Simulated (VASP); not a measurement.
Here is a VASP 6.6.1 calculation.

File INCAR:

```
SYSTEM = Hf6TaO16
PREC = Accurate
ENCUT = 520
EDIFF = 1E-6
ISMEAR = -1
SIGMA = 0.01
LREAL = .FALSE.
LASPH = .TRUE.
NELM = 120
ALGO = Normal
ISIF = 2
LWAVE = .FALSE.
LCHARG = .FALSE.
GGA = PE
NELECT = 170.0
NBANDS = 100
GGA_COMPAT = .FALSE.
```

The input KPOINTS:

```
Automatic mesh
0
G
  1 1 1
  0 0 0
```

File POSCAR:

```
Hf6TaO16
1.0
    0.0000000000      5.0697034800      5.1017273300
    5.2943205200      0.0000000000      5.1017273300
    5.2943205200      5.0697034800      0.0000000000
Hf Ta O
6 1 16
Direct
    0.2386845636      0.0261521413      0.0073127453
    0.7819158659      0.9731367282      0.4847840617
    0.2319996980      0.0196571387      0.4933705123
    0.7135727862      0.5456696428      0.0118810357
    0.2438389003      0.4883894277      0.4771465031
    0.7606429318      1.0001674310      0.9607727157
    0.2842224926      0.4643510302      0.9935100823
    0.0187485390      0.3174480909      0.0846016720
    0.5314607606      0.8890249010      0.5158768848
    0.3509622743      0.4002386893      0.7349635981
    0.9127358103      0.9697981813      0.1559687714
    0.1659566277      0.3658925336      0.3259531268
    0.5792019693      0.9116548620      0.8370602361
    0.3405746287      0.6600182430      0.1043652684
    0.8683102435      0.1049264936      0.6195911341
    0.1581360677      0.8419169450      0.3920861773
    0.6078534094      0.3554270958      0.9379594202
    0.4022699357      0.0889123558      0.1336451172
    0.9068488094      0.6056465316      0.6785900230
    0.1649768757      0.1661726946      0.7203338541
    0.7284130484      0.6925925418      0.1652037883
    0.1267630500      0.7646265247      0.8369553134
    0.5780133165      0.3034550329      0.3556514714
```

Potentials or basis: VASP PAW PBE potentials, release 64 (Hf_pv, Ta_pv, O).

Run with:

```sh
$ cat potpaw_PBE.64/Hf_pv/POTCAR potpaw_PBE.64/Ta_pv/POTCAR potpaw_PBE.64/O/POTCAR > POTCAR
$ mpirun -np 1 vasp_gam > vasp.out
```

Task: Predict the largest force.

Result: 0.260 eV/Å.

Forces in eV/Å, atoms in the order of the input:
```
Hf   0.031  0.019  0.016
Hf   0.007 -0.020 -0.039
Hf   0.060 -0.015  0.009
Hf   0.025 -0.017  0.014
Hf  -0.042  0.022 -0.019
Hf  -0.023  0.007 -0.047
Ta   0.053  0.024 -0.056
O   -0.072 -0.087 -0.067
O    0.070 -0.054  0.059
O   -0.173 -0.191 -0.035
O    0.028 -0.012  0.007
O    0.068  0.216 -0.073
O    0.000  0.034 -0.010
O    0.085  0.102  0.088
O   -0.072  0.074 -0.065
O    0.027 -0.024 -0.015
O   -0.059  0.158  0.078
O   -0.075  0.015 -0.069
O    0.049  0.013  0.051
O   -0.028  0.067  0.029
O   -0.070 -0.113  0.045
O    0.097 -0.205  0.116
O    0.011 -0.011 -0.016
```

Caveat: the k points lie up to 1.06 Å⁻¹ apart; the cell carries a net charge on a neutralising background, which shifts energy and pressure.

The PBE single point behind this (23 atoms in its input) needed 62 s (wall time) on one MPI rank of AMD EPYC 7R43 (Zen 3). The host was shared with other jobs.
